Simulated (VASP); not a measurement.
The system is Be3B.

```xyz
4
Lattice="2.1496 0.0000 0.0000 -1.0748 1.8616 0.0000 0.0000 0.0000 7.1358" Properties=species:S:1:pos:R:3 pbc="T T T"
Be    1.0748    0.6205    3.5679
Be    0.0000    1.2411    1.7582
Be    0.0000    1.2411    5.3776
B     1.0748    0.6205    0.0000
```

The cell was generated, and may not be a known phase.

| Property | Result |
| --- | --- |
| Program | VASP 6.6.1 |
| Task | relaxation of cell and atoms |
| Functional | PBE |
| Potentials or basis | VASP PAW PBE potentials, release 64 (Be, B) |
| Cutoff | 600 eV |
| k mesh | 12 × 12 × 4 |
| Occupations | gaussian, width 0.1 eV |
| Spin | no spin polarisation |

At the start: pressure 6.1 GPa; volume 7.14 Å³/atom.

Task: How do energy, volume and symmetry change on relaxing?

Result: Over 10 steps the energy falls by 84.2 meV/atom and the volume is 7.57 Å³/atom (+6.0 %); space group P-6m2 (No. 187, to 0.1 Å) before and after.

The path:
| step | energy change (eV) | largest force (eV/Å) | pressure (GPa) | volume (Å³) |
| --- | --- | --- | --- | --- |
| 1 | 0.0000 | 0.6806 | 6.09 | 28.56 |
| 2 | -0.1441 | 0.7260 | 0.01 | 29.68 |
| 3 | -0.2291 | 0.2980 | -9.32 | 33.00 |
| 4 | -0.2825 | 0.4361 | -6.94 | 31.71 |
| 5 | -0.3122 | 0.0285 | 0.29 | 30.46 |
| 6 | -0.3215 | 0.1469 | -2.43 | 30.88 |
| 7 | -0.3365 | 0.0336 | 0.18 | 30.23 |
| 8 | -0.3367 | 0.0218 | 0.46 | 30.16 |
| 9 | -0.3367 | 0.0192 | 0.52 | 30.15 |
| 10 | -0.3369 | 0.0155 | -0.02 | 30.26 |

Final structure:
```yaml
crystal:
  lattice:
    - [2.27998, 0.00000, 0.00000]
    - [-1.13999, 1.97452, 0.00000]
    - [0.00000, 0.00000, 6.72225]
  atoms:
    - { symbol: Be, position: [0.66667, 0.33333, 0.50000] }
    - { symbol: Be, position: [0.33333, 0.66667, 0.22691] }
    - { symbol: Be, position: [0.33333, 0.66667, 0.77309] }
    - { symbol: B, position: [0.66667, 0.33333, 0.00000] }
```

Time and hardware: the PBE cell relaxation behind this (4 atoms in its input) took 3 min on one MPI rank of Intel Xeon 8259CL. The command was `mpirun -np 1 vasp_std > vasp.out`. The host was shared with other jobs.
